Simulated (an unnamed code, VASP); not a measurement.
## One calculation of CaBC, two programs

Contents of INCAR:

```
SYSTEM = CaBC
PREC = Accurate
ENCUT = 520
EDIFF = 1E-6
ISMEAR = 0
SIGMA = 0.15
LREAL = .False.
LASPH = .True.
NELM = 60
ALGO = Normal
ISIF = 2
LWAVE = .False.
LCHARG = .True.
GGA = PE
LELF = .True.
LVHAR = .True.
NBANDS = 26
```

The input KPOINTS:

```
regular mesh
0
Gamma
  24 24 8
  0 0 0
```

File POSCAR:

```
CaBC
1.0
    3.1906920588      0.0000000000      0.0000000000
   -1.5953460294      2.7632203786      0.0000000000
    0.0000000000      0.0000000000      7.0608423727
Ca B C
2 2 2
Direct
    0.0000000000      0.0000000000      0.0000000000
    0.0000000000      0.0000000000      0.5000000000
    0.6666666667      0.3333333333      0.2500000000
    0.3333333333      0.6666666667      0.7500000000
    0.6666666667      0.3333333333      0.7500000000
    0.3333333333      0.6666666667      0.2500000000
```

Input for the unnamed code:

```yaml
crystal:
  lattice:
    - [3.1906920588, 0.0, 0.0]
    - [-1.5953460294, 2.7632203786, 0.0]
    - [0.0, 0.0, 7.0608423727]
  atoms:
    - { symbol: Ca, position: [0.0, 0.0, 0.0] }
    - { symbol: Ca, position: [0.0, 0.0, 0.5] }
    - { symbol: B, position: [0.6666666667, 0.3333333333, 0.25] }
    - { symbol: B, position: [0.3333333333, 0.6666666667, 0.75] }
    - { symbol: C, position: [0.6666666667, 0.3333333333, 0.75] }
    - { symbol: C, position: [0.3333333333, 0.6666666667, 0.25] }
basis:
  ecutwfc: 420
kpoints:
  mp_grid: { grid: [24, 24, 8] }
hamiltonian:
  xc: pbe
scf:
  occupations: { method: gaussian, width: 0.15 }
output:
  forces: true
  stress: true
  eigenvalues: true
```

Alike in both runs: task single point; functional PBE; k mesh 24 × 24 × 8; occupations gaussian, width 0.15 eV; no spin polarisation.

|  | VASP | unnamed code |
| --- | --- | --- |
| version | VASP 6.6.1 | unnamed code |
| potentials or method | VASP PAW PBE potentials, release 64 (Ca_sv, B, C) | scalar-relativistic, plane waves, PAW |
| plane-wave cutoff (eV) | 520 | 420 |
| valence electrons in the cell | 34 | 34 |

VASP gave:

| Property | Result |
| --- | --- |
| gap on the k mesh at the Fermi level (eV) | none |
| pressure (GPa) | 1.3 |
| traceless stress, the component that is largest in VASP (GPa) | 36.14 |

**Question.** Which values does the unnamed code return?

**Answer.** gap on the k mesh at the Fermi level (eV): none; pressure (GPa): 0.6; traceless stress, the component that is largest in VASP (GPa): 35.93.

A gap of «none» marks a metal or a gap that the smearing closes.

How long it took:

- unnamed code: 40 s of wall time on 1 thread of an Arm Neoverse N1, started by `dft run input.yaml --threads 1 --pin off --max-ram 2560MiB --backend cpu --events-out ev --progress --plain --runs-dir out`.

Each time is that of a single run on a host shared with other jobs, which can slow it. A run may also have computed things that aren't shown. The unnamed code was a development build.
